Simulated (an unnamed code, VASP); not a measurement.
Two plane-wave programs on AlN

```
CELL_PARAMETERS angstrom
-1.63784 2.83682 0.00000
0.00000 0.00000 4.10063
4.91352 2.83682 0.00000
ATOMIC_POSITIONS crystal
Al 0.38272 0.75000 0.15281
Al 0.00000 0.75000 0.66667
Al 0.00000 0.25000 0.33333
Al 0.50000 0.25000 0.83333
N 0.50000 0.25000 0.16667
N 0.00000 0.25000 0.66667
N 0.00000 0.75000 0.33333
N 0.50000 0.75000 0.83333
```

Alike in both runs: task single point; functional LDA; k mesh 8 × 6 × 4; occupations gaussian, width 0.05 eV; no spin polarisation.

|  | VASP | unnamed code |
| --- | --- | --- |
| version | VASP 6.6.1 | unnamed code |
| potentials or method | VASP PAW LDA potentials, release 64 (Al, N), cutoff 520 eV | scalar-relativistic, plane waves, PAW |
| valence electrons in the cell | 32 | 32 |

```csv
,VASP,unnamed code,unnamed code less VASP
gap on the k mesh at the Fermi level (eV),3.29,3.28,-0.002
least direct gap on the mesh (eV),3.29,3.28,-0.002
pressure (GPa),6.5,5.8,-0.78
"traceless stress, the component that is largest in VASP (GPa)",13.09,12.62,-0.470
rms of the force components (eV/Å),2.003,1.962,-0.0409
```

LDA's correlation is that of Perdew and Zunger in VASP and of Perdew and Wang (1992) in the unnamed code. Atom by atom the forces differ by 0.042 eV/Å (rms over components).

How long it took:

|  | VASP | unnamed code |
| --- | --- | --- |
| wall time | not given | 10 s |
| run on | 1 core | 2 threads |
| processor | Intel Xeon 6975P-C (Granite Rapids) | Arm Neoverse N1 |
| launch command | `mpirun -np 1 vasp_std > vasp.out` | `dft run input.yaml --threads 2 --pin off --max-ram 4096MiB --backend cpu --events-out ev --progress --plain --runs-dir out` |

Each run was timed once on a host shared with other jobs, which can slow it. A run may also have computed things that aren't shown. The unnamed code was a development build.
